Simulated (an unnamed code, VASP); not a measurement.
**One calculation of In2Se3, two programs**

```
In Se
1.0
     4.00174    0.00000    0.00000
     1.99925    3.46684    0.00000
     0.01655    0.02852    9.92941
In Se
2 3
Direct
  0.66685 0.66583 0.18963
  0.33315 0.33417 0.81037
  0.66656 0.66882 0.67635
  0.33344 0.33118 0.32365
  0.00000 0.00000 0.00000
```

Change from the starting cell: volume scaled by 1.02.

Alike in both runs: task single point; functional PBEsol; k mesh 8 × 8 × 3; occupations fermi-dirac, width 0.05 eV; no spin polarisation.

|  | VASP | unnamed code |
| --- | --- | --- |
| version | VASP 6.6.1 | unnamed code |
| potentials or method | VASP PAW PBE potentials, release 64 (In_d, Se), cutoff 500 eV | all-electron LAPW, scalar-relativistic |

The unnamed code gave:

```
gap on the k mesh at the Fermi level (eV)                     : 0.17
least direct gap on the mesh (eV)                             : 0.51
pressure (GPa)                                                : -2.1
traceless stress, the component that is largest in VASP (GPa) : 0.29
rms of the force components (eV/Å)                            : 0.059
```

Q: Estimate VASP's values.

A: gap on the k mesh at the Fermi level (eV): 0.16; least direct gap on the mesh (eV): 0.50; pressure (GPa): -2.0; traceless stress, the component that is largest in VASP (GPa): 0.27; rms of the force components (eV/Å): 0.055.

VASP's potentials were made for PBE, not for PBEsol. Atom by atom the forces differ by 0.004 eV/Å (rms over components). The unnamed code ran all-electron here, and VASP with PAW potentials.

How long it took:

- unnamed code: 65 s of wall time on 4 threads of an Intel Xeon Platinum 8488C (Sapphire Rapids), started by `dft run input.yaml --threads 4 --pin off --max-ram 12288MiB --backend cpu --events-out ev --progress --plain --runs-dir out`.

Each time is that of a single run on a host shared with other jobs, which can slow it. A run may also have computed things that aren't shown. The unnamed code was a development build. These times show the scale of the cost.
